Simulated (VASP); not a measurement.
# BaTe (P6_3/mmc) in VASP: further runs

BaTe is run at these levels: PBE; tasks: relaxation of shape and atoms at fixed volume.

All numbers are computed with VASP 6.6.1; they aren't measurements. Logs are shortened: lines on timing, memory, paths and dates and some standing lists are left out, and cuts for length are marked.

## 1. The cell of the first run

It takes space group P6_3/mmc (No. 194, hexagonal). The conventional cell has a = 4.777 Å, b = 4.777 Å, c = 8.505 Å, α = 90.00°, β = 90.00°, γ = 120.00°. Within 4.8 Å of Ba (site symmetry -6m2) lie 6 Te at 3.48 Å and 6 Ba at 4.78 Å. Within 4.8 Å of Te (site symmetry -3m) lie 6 Ba at 3.48 Å and 8 Te at 4.25 to 4.78 Å.

## 2. Relaxation of shape and atoms at fixed volume, PBE (42.03 Å³/atom)

Input file INCAR:

```
SYSTEM = BaTe
PREC     = Accurate       ! precision mode
ENCUT    = 600            ! plane-wave cutoff, eV
EDIFF    = 1E-6           ! SCF threshold, eV
ISMEAR   = 0              ! smearing method
SIGMA    = 0.05           ! smearing width, eV
LREAL    = .False.        ! projectors in reciprocal space
LASPH    = .True.         ! aspherical terms in the spheres
NELM     = 60             ! most SCF steps
ALGO     = Normal         ! electronic algorithm
ISIF     = 4              ! what is computed and relaxed
LWAVE    = .False.        ! write WAVECAR
LCHARG   = .False.        ! write CHGCAR
GGA      = PE             ! functional
IBRION   = 2              ! ionic algorithm
NSW      = 60             ! ionic steps
EDIFFG   = -0.01          ! ionic threshold
```

Input file KPOINTS:

```
regular mesh
0
Gamma
  8 8 6
  0 0 0
```

Input file POSCAR:

```
BaTe
1.0
    4.7773944375      0.0000000000      0.0000000000
   -2.3886972188      4.1373449468      0.0000000000
    0.0000000000      0.0000000000      8.5049595761
Ba Te
2 2
Direct
    0.3333333333      0.6666666667      0.2500000000
    0.6666666667      0.3333333333      0.7500000000
    0.0000000000      0.0000000000      0.0000000000
    0.0000000000      0.0000000000      0.5000000000
```

Potentials or basis: VASP PAW PBE potentials, release 64 (Ba_sv, Te).

Started as:

```sh
> cat potpaw_PBE.64/Ba_sv/POTCAR potpaw_PBE.64/Te/POTCAR > POTCAR
> mpirun -np 1 vasp_std > vasp.out
```

OUTCAR:

```text
SYSTEM = BaTe
   PREC = Accurate
   ENCUT = 600
   EDIFF = 1E-6
   ISMEAR = 0
   LREAL = .False.
   LASPH = .True.
   NELM = 60
   ISIF = 4
   GGA = PE
   IBRION = 2
   NSW = 60
   EDIFFG = -0.01

 ion  position               nearest neighbor table
   1  0.333  0.667  0.250-   3 3.48   4 3.48   3 3.48   4 3.48   3 3.48   4 3.48
   2  0.667  0.333  0.750-   3 3.48   4 3.48   3 3.48   4 3.48   3 3.48   4 3.48
   3  0.000  0.000  0.000-   1 3.48   2 3.48   2 3.48   1 3.48   2 3.48   1 3.48
   4  0.000  0.000  0.500-   1 3.48   2 3.48   2 3.48   1 3.48   2 3.48   1 3.48

  LATTYP: Found a hexagonal cell.
 ALAT       =     4.7773944375
 C/A-ratio  =     1.7802506549

  Lattice vectors:

 A1 = (   4.7773944375,   0.0000000000,   0.0000000000)
 A2 = (  -2.3886972188,   4.1373449468,   0.0000000000)
 A3 = (   0.0000000000,   0.0000000000,   8.5049595761)

Analysis of symmetry for initial positions (statically):
=====================================================================
 Subroutine PRICEL returns:
 Original cell was already a primitive cell.

 Routine SETGRP: Setting up the symmetry group for a
 hexagonal supercell.

 Subroutine GETGRP returns: Found 24 space group operations
 (whereof 12 operations were pure point group operations)
 out of a pool of 24 trial point group operations.

The static configuration has the point symmetry D_3d.
 The point group associated with its full space group is D_6h.

Analysis of symmetry for dynamics (positions and initial velocities):
=====================================================================
 Subroutine PRICEL returns:
 Original cell was already a primitive cell.

 Routine SETGRP: Setting up the symmetry group for a
 hexagonal supercell.

 Subroutine GETGRP returns: Found 24 space group operations
 (whereof 12 operations were pure point group operations)
 out of a pool of 24 trial point group operations.

The dynamic configuration has the point symmetry D_3d.
 The point group associated with its full space group is D_6h.

 Subroutine INISYM returns: Found 24 space group operations
 (whereof 12 operations are pure point group operations),
 and found     1 'primitive' translations

----------------------------------------------------------------------------------------

                                     Primitive cell

  volume of cell :     168.1067

  direct lattice vectors                    reciprocal lattice vectors
     4.777394437  0.000000000  0.000000000     0.209319120  0.120850450  0.000000000
    -2.388697219  4.137344947  0.000000000     0.000000000  0.241700901  0.000000000
[... 102 lines left out ...]
   EMIN   =  10.00;   EMAX   =-10.00  energy-range for DOS
   EFERMI =   0.00;   METHOD = LEGACY
   ISMEAR =     0;   SIGMA  =   0.05  broadening in eV -4-tet -1-fermi 0-gaus
   EFERMI_NEDOS =   21; number of points for ismear=-14 and -15
   IALGO  =     38    algorithm
   IMIX   =      4    mixing-type and parameters
     AMIX     =   0.40;   BMIX     =  1.00
     AMIX_MAG =   1.60;   BMIX_MAG =  1.00
  volume/ion in A,a.u.               =      42.03       283.61
  Fermi-wavevector in a.u.,A,eV,Ry     =   0.941737  1.779626 12.066589  0.886869
  Thomas-Fermi vector in A             =   2.069278
   LORBIT       =      0    0 simple, 1 ext, 2 COOP (PROOUT), +10 PAW based schemes
   GGA     = PE    functional components
   LHFCALC =     F    Hartree Fock is set to
   AEXX    =    0.0000 exact exchange contribution
   IVDW    =     0    specifies the selected vdW correction
   LEPSILON=     F    determine dielectric tensor
   LRPA    =     F    only Hartree local field effects (RPA)
 conjugate gradient relaxation of ions
 non-spin polarized calculation
 Gauss-broadening in eV      SIGMA  =   0.05
  energy-cutoff  :      600.00
  volume of cell :      168.11
 maximum number of plane-waves:      5697
 NGX is ok and might be reduce to    40

--------------------------------------- Ionic step        1  -------------------------------------------

 number of electron      31.9999999 magnetization

 Free energy of the ion-electron system (eV)
  ---------------------------------------------------
  ext. energy  EPLUGINS =         0.00000000
  ---------------------------------------------------
  free energy    TOTEN  =       -16.94329089 eV

  energy without entropy =      -16.94329089  energy(sigma->0) =      -16.94329089

------------------------ aborting loop because EDIFF is reached ----------------------------------------

  FORCE on cell =-STRESS in cart. coord.  units (eV):
  Direction    XX          YY          ZZ          XY          YZ          ZX
  --------------------------------------------------------------------------------------
  -------------------------------------------------------------------------------------
  Total        1.6350542      1.6350542      1.8238460     -0.0000000      0.0000000      0.0000000
  in kB       15.5832365     15.5832365     17.3825574     -0.0000000      0.0000000      0.0000000
  external PRESSURE =      16.1830101 kB  Pullay stress =       0.0000000 kB
[... 63 lines left out ...]
--------------------------------------- Ionic step        3  -------------------------------------------

 number of electron      31.9999999 magnetization

 Free energy of the ion-electron system (eV)
  ---------------------------------------------------
  ext. energy  EPLUGINS =         0.00000000
  ---------------------------------------------------
  free energy    TOTEN  =       -16.94355130 eV

  energy without entropy =      -16.94355130  energy(sigma->0) =      -16.94355130

 E-fermi :   3.1151     XC(G=0):  -8.2988

 val. band max:        2.8547170773   @ k =   0.0000   0.0000   0.0000
 cond. band min:       4.1057276778   @ k =   0.5000   0.0000   0.0000
 fundamental gap:      1.2510106006
 Fermi energy:         3.1151253824

 k-point     1 :       0.0000    0.0000    0.0000
  band No.  band energies     occupation
      1     -24.5791      2.00000
      2     -24.5689      2.00000
      3     -10.1487      2.00000
      4      -9.7432      2.00000
      5      -9.7432      2.00000
      6      -9.7389      2.00000
[... 541 lines left out ...]
     19       6.8726      0.00000
     20       6.8964      0.00000

 [... further k-points ...]

------------------------ aborting loop because EDIFF is reached ----------------------------------------

  FORCE on cell =-STRESS in cart. coord.  units (eV):
  Direction    XX          YY          ZZ          XY          YZ          ZX
  --------------------------------------------------------------------------------------
  -------------------------------------------------------------------------------------
  Total        1.6772114      1.6772114      1.6797075     -0.0000000      0.0000000      0.0000000
  in kB       15.9850239     15.9850239     16.0088140     -0.0000000      0.0000000      0.0000000
  external PRESSURE =      15.9929539 kB  Pullay stress =       0.0000000 kB
[... 19 lines left out ...]
  FREE ENERGIE OF THE ION-ELECTRON SYSTEM (eV)
  ---------------------------------------------------
  free  energy   TOTEN  =       -16.9435512992 eV

  energy  without entropy=      -16.9435512992  energy(sigma->0) =      -16.94355130

 reached required accuracy - stopping structural energy minimisation
```

OSZICAR:

```text
N       E                     dE             d eps       ncg     rms          rms(c)
DAV:   1     0.234253177246E+03    0.23425E+03   -0.13811E+04  1600   0.147E+03
DAV:   2     0.170123386188E+01   -0.23255E+03   -0.22474E+03  2208   0.254E+02
[... 18 lines left out ...]
   2 F= -.16943498E+02 E0= -.16943498E+02  d E =-.207496E-03
       N       E                     dE             d eps       ncg     rms          rms(c)
DAV:   1    -0.169436641034E+02   -0.16659E-03   -0.14462E-02  1672   0.665E-01    0.587E-02
DAV:   2    -0.169435913890E+02    0.72714E-04   -0.15859E-04  1908   0.721E-02    0.340E-02
DAV:   3    -0.169435506859E+02    0.40703E-04   -0.97870E-05  1868   0.619E-02    0.649E-03
DAV:   4    -0.169435512992E+02   -0.61338E-06   -0.24116E-06  1528   0.875E-03
   3 F= -.16943551E+02 E0= -.16943551E+02  d E =-.260409E-03
```

Wall time 3.6 min (1 thread of Intel Xeon Platinum 8488C (Sapphire Rapids), shared host); peak memory 0.43 GiB.

What came out:

```yaml
Free_energy: -16.9436 eV
Energy_gained_by_relaxing: 0.1 meV/atom
Ionic_steps: 3
Pressure_after_relaxing: 1.6 GPa
Band_gap_on_the_k_mesh: 1.25 eV (least direct gap 1.60 eV)
```

Step by step:
| step | energy change (eV) | largest force (eV/Å) | pressure (GPa) | volume (Å³) |
| --- | --- | --- | --- | --- |
| 1 | 0.0000 | 0.0000 | 1.62 | 168.11 |
| 2 | -0.0002 | 0.0000 | 1.61 | 168.11 |
| 3 | -0.0003 | 0.0000 | 1.60 | 168.11 |

Final structure:
```yaml
crystal:
  lattice:
    - [4.77096, 0.00000, 0.00000]
    - [-2.38548, 4.13177, 0.00000]
    - [0.00000, 0.00000, 8.52791]
  atoms:
    - { symbol: Ba, position: [0.33333, 0.66667, 0.25000] }
    - { symbol: Ba, position: [0.66667, 0.33333, 0.75000] }
    - { symbol: Te, position: [0.00000, 0.00000, 0.00000] }
    - { symbol: Te, position: [0.00000, 0.00000, 0.50000] }
```

Caveat: spin-orbit coupling is left out, which moves the levels of the heavy elements. A k mesh can miss the band edges.

## 3. Relaxation of shape and atoms at fixed volume, PBE (42.90 Å³/atom)

This run uses another cell than the first one, of 42.90 Å³/atom.

Input file INCAR:

```
SYSTEM = BaTe
ALGO = Normal
EDIFF = 1E-6
EDIFFG = -0.01
ENCUT = 600
GGA = PE
IBRION = 2
ISIF = 4
ISMEAR = 0
LASPH = .True.
LCHARG = .False.
LREAL = .False.
LWAVE = .False.
NELM = 60
NSW = 60
PREC = Accurate
SIGMA = 0.05
```

Input file KPOINTS:

```
k-points
0
Gamma
  8 8 6
  0 0 0
```

Input file POSCAR:

```
BaTe
1.0
    4.8162973569      0.0000000000      0.0000000000
   -2.4081486785      4.1710358633      0.0000000000
    0.0000000000      0.0000000000      8.5424552205
Ba Te
2 2
Direct
    0.3333333333      0.6666666667      0.2500000000
    0.6666666667      0.3333333333      0.7500000000
    0.0000000000      0.0000000000      0.0000000000
    0.0000000000      0.0000000000      0.5000000000
```

Potentials or basis: VASP PAW PBE potentials, release 64 (Ba_sv, Te).

Started as:

```sh
> cat potpaw_PBE.64/Ba_sv/POTCAR potpaw_PBE.64/Te/POTCAR > POTCAR
> mpirun -np 1 vasp_std > vasp.out
```

Run time: 3.2 min. Hardware: 1 thread of Intel Xeon Platinum 8488C (Sapphire Rapids), shared host; peak memory 0.43 GiB.

It converged, with:

- Free energy: -16.9712 eV
- Energy gained by relaxing: 0.1 meV/atom
- Ionic steps: 3
- Pressure after relaxing: 0.9 GPa
- Band gap on the k mesh: 1.28 eV (least direct gap 1.62 eV)

The path:
```tsv
step	energy change (eV)	largest force (eV/Å)	pressure (GPa)	volume (Å³)
1	0.0000	0.0000	0.95	171.61
2	-0.0003	0.0000	0.94	171.61
3	-0.0003	0.0000	0.93	171.61
```

Final structure:
```
CELL_PARAMETERS angstrom
4.80913 0.00000 0.00000
-2.40457 4.16483 0.00000
0.00000 0.00000 8.56792
ATOMIC_POSITIONS crystal
Ba 0.33333 0.66667 0.25000
Ba 0.66667 0.33333 0.75000
Te 0.00000 0.00000 0.00000
Te 0.00000 0.00000 0.50000
```

Levels at points of the mesh, in eV from the valence-band top:
| k point | band 12 | band 13 | band 14 | band 15 | band 16 | band 17 | band 18 | band 19 | band 20 |
| --- | --- | --- | --- | --- | --- | --- | --- | --- | --- |
| (0.00, 0.00, 0.00) | -0.97 | -0.97 | -0.66 | -0.66 | 0.00 | 1.98 | 2.28 | 2.67 | 2.67 |
| (0.50, 0.00, 0.00) | -1.86 | -1.73 | -1.35 | -0.71 | -0.34 | 1.28 | 3.25 | 3.55 | 4.12 |
| (0.00, 0.00, 0.50) | -1.78 | -0.85 | -0.85 | -0.85 | -0.85 | 3.02 | 3.02 | 3.53 | 3.53 |
| (0.50, 0.00, 0.50) | -2.05 | -1.47 | -1.47 | -1.05 | -1.05 | 2.14 | 2.14 | 4.45 | 4.46 |

Caveat: spin-orbit coupling is left out, which moves the levels of the heavy elements. A k mesh can miss the band edges.

## 4. Relaxation of shape and atoms at fixed volume, PBE (44.65 Å³/atom)

This run uses another cell than the first one, of 44.65 Å³/atom.

Input file INCAR:

```
SYSTEM = BaTe
PREC = Accurate
ENCUT = 600
EDIFF = 1E-7
ISMEAR = 0
SIGMA = 0.05
LREAL = .False.
LASPH = .True.
NELM = 100
ALGO = Normal
ISIF = 4
LWAVE = .False.
LCHARG = .False.
GGA = PE
IBRION = 2
NSW = 60
EDIFFG = -0.01
```

Input file KPOINTS:

```
regular mesh
0
Gamma
  8 8 6
  0 0 0
```

Input file POSCAR:

```
BaTe
1.0
    4.8809533588      0.0000000000      0.0000000000
   -2.4404766794      4.2270296034      0.0000000000
    0.0000000000      0.0000000000      8.6571327331
Ba Te
2 2
Direct
    0.3333333333      0.6666666667      0.2500000000
    0.6666666667      0.3333333333      0.7500000000
    0.0000000000      0.0000000000      0.0000000000
    0.0000000000      0.0000000000      0.5000000000
```

Potentials or basis: VASP PAW PBE potentials, release 64 (Ba_sv, Te).

Started as:

```sh
> cat potpaw_PBE.64/Ba_sv/POTCAR potpaw_PBE.64/Te/POTCAR > POTCAR
> mpirun -np 1 vasp_std > vasp.out
```

OUTCAR:

```text
SYSTEM = BaTe
   PREC = Accurate
   ENCUT = 600
   EDIFF = 1E-7
   ISMEAR = 0
   LREAL = .False.
   LASPH = .True.
   NELM = 100
   ISIF = 4
   GGA = PE
   IBRION = 2
   NSW = 60
   EDIFFG = -0.01

 ion  position               nearest neighbor table
   1  0.333  0.667  0.250-   3 3.55   4 3.55   3 3.55   4 3.55   3 3.55   4 3.55
   2  0.667  0.333  0.750-   3 3.55   4 3.55   3 3.55   4 3.55   3 3.55   4 3.55
   3  0.000  0.000  0.000-   1 3.55   2 3.55   1 3.55   2 3.55   2 3.55   1 3.55
[... 759 lines left out ...]
  --------------------------------------------------------------------------------------
  -------------------------------------------------------------------------------------
  Total       -0.2212456     -0.2212456     -0.2803403      0.0000000     -0.0000000      0.0000000
  in kB       -1.9845918     -1.9845918     -2.5146765      0.0000000     -0.0000000      0.0000000
  external PRESSURE =      -2.1612867 kB  Pullay stress =       0.0000000 kB

 VOLUME and BASIS-vectors are now :
 -----------------------------------------------------------------------------
  energy-cutoff  :      600.00
  volume of cell :      178.61
      direct lattice vectors                 reciprocal lattice vectors
     4.880953359  0.000000000  0.000000000     0.204878008  0.118286373  0.000000000
    -2.440476679  4.227029603  0.000000000     0.000000000  0.236572746  0.000000000
     0.000000000  0.000000000  8.657132733     0.000000000  0.000000000  0.115511686

 POSITION                                       TOTAL-FORCE (eV/Angst)
 -----------------------------------------------------------------------------------
     -0.00000      2.81802      2.16428         0.000000     -0.000000      0.000000
      2.44048      1.40901      6.49285        -0.000000      0.000000      0.000000
      0.00000      0.00000      0.00000         0.000000     -0.000000      0.000000
      0.00000      0.00000      4.32857         0.000000     -0.000000      0.000000
 -----------------------------------------------------------------------------------
    total drift:                               -0.000000      0.000000     -0.000000

  FREE ENERGIE OF THE ION-ELECTRON SYSTEM (eV)
  ---------------------------------------------------
  free  energy   TOTEN  =       -16.9863058802 eV

  energy  without entropy=      -16.9863058802  energy(sigma->0) =      -16.98630588

 reached required accuracy - stopping structural energy minimisation
```

Run time: 2.7 min. Hardware: 1 thread of AMD EPYC 7R43 (Zen 3), shared host; peak memory 0.39 GiB.

Results:

```
Free energy             : -16.9863 eV
Pressure after relaxing : -0.2 GPa
Band gap on the k mesh  : 1.35 eV (least direct gap 1.66 eV)
```

Final structure:
```
Ba Te
1.0
     4.88095    0.00000    0.00000
    -2.44048    4.22703    0.00000
     0.00000    0.00000    8.65713
Ba Te
2 2
Direct
  0.33333 0.66667 0.25000
  0.66667 0.33333 0.75000
  0.00000 0.00000 0.00000
  0.00000 0.00000 0.50000
```

Levels at points of the mesh, in eV from the valence-band top:
| k point | band 12 | band 13 | band 14 | band 15 | band 16 | band 17 | band 18 | band 19 | band 20 |
| --- | --- | --- | --- | --- | --- | --- | --- | --- | --- |
| (0.00, 0.00, 0.00) | -0.94 | -0.94 | -0.64 | -0.64 | 0.00 | 1.99 | 2.21 | 2.67 | 2.67 |
| (0.50, 0.00, 0.00) | -1.81 | -1.65 | -1.28 | -0.71 | -0.31 | 1.35 | 3.21 | 3.51 | 3.99 |
| (0.00, 0.00, 0.50) | -1.71 | -0.82 | -0.82 | -0.82 | -0.82 | 2.96 | 2.96 | 3.45 | 3.45 |
| (0.50, 0.00, 0.50) | -1.97 | -1.40 | -1.40 | -1.01 | -1.01 | 2.16 | 2.16 | 4.35 | 4.35 |

Caveat: spin-orbit coupling is left out, which moves the levels of the heavy elements. A k mesh can miss the band edges.

## 5. The runs side by side

```tsv
cell	gap on the mesh (eV)	pressure (GPa)
relaxed from a = 4.777, b = 4.777, c = 8.505 Å, angles 90.0, 90.0, 120.0°, 4 atoms	1.25	1.6
relaxed from a = 4.816, b = 4.816, c = 8.542 Å, angles 90.0, 90.0, 120.0°, 4 atoms	1.28	0.9
relaxed from a = 4.881, b = 4.881, c = 8.657 Å, angles 90.0, 90.0, 120.0°, 4 atoms	1.35	-0.2
```

Alike in all rows: task relaxation of shape and atoms at fixed volume; level PBE; potentials or basis VASP PAW PBE potentials, release 64 (Ba_sv, Te); no spin polarisation; k mesh 8 × 8 × 6; cutoff (eV) 600; smearing gaussian 0.05 eV.

Caveats: spin-orbit coupling is left out, which moves the levels of the heavy elements.

Total energies depend on the potentials used, so only differences within one code and one set of settings carry meaning.
